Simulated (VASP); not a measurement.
Crystal: Te2Mo.

```
CELL_PARAMETERS angstrom
3.51820 0.00000 0.00000
-1.75910 3.04685 0.00000
0.00000 0.00000 13.97360
ATOMIC_POSITIONS crystal
Te 0.66667 0.33333 0.37900
Te 0.33333 0.66667 0.87900
Te 0.66667 0.33333 0.12100
Te 0.33333 0.66667 0.62100
Mo 0.66667 0.33333 0.75000
Mo 0.33333 0.66667 0.25000
```

Base run:

- Program: VASP 6.6.1
- Functional: PBE
- Dispersion: TS
- Potentials or basis: VASP PAW PBE potentials, release 64 (Te, Mo_sv)
- Cutoff: 520 eV
- k mesh: 6 × 6 × 2
- Occupations: gaussian, width 0.02 eV
- Spin: no spin polarisation

Its results: band gap on the k mesh 0.82 eV (least direct gap 1.04 eV); pressure 0.5 GPa; largest force 0.106 eV/Å.

Q: The run is repeated on the same cell with these changes: dispersion from TS to D2. What comes out?

A: Band gap on the k mesh 0.82 eV (least direct gap 1.04 eV); pressure 1.1 GPa; largest force 0.215 eV/Å.

Caveats: spin-orbit coupling is left out, which moves the levels of the heavy elements.

A k mesh can miss the band edges.

Of two timed runs behind this (inputs of 6 atoms), the shorter needed 52 s of wall time and the longer 62 s, on one MPI rank of AMD EPYC 9R45 (Zen 5). Among them: PBE+D2 single point, 52 s. Launch command: `mpirun -np 1 vasp_std > vasp.out`. The hosts were shared with other jobs, which can slow a run.
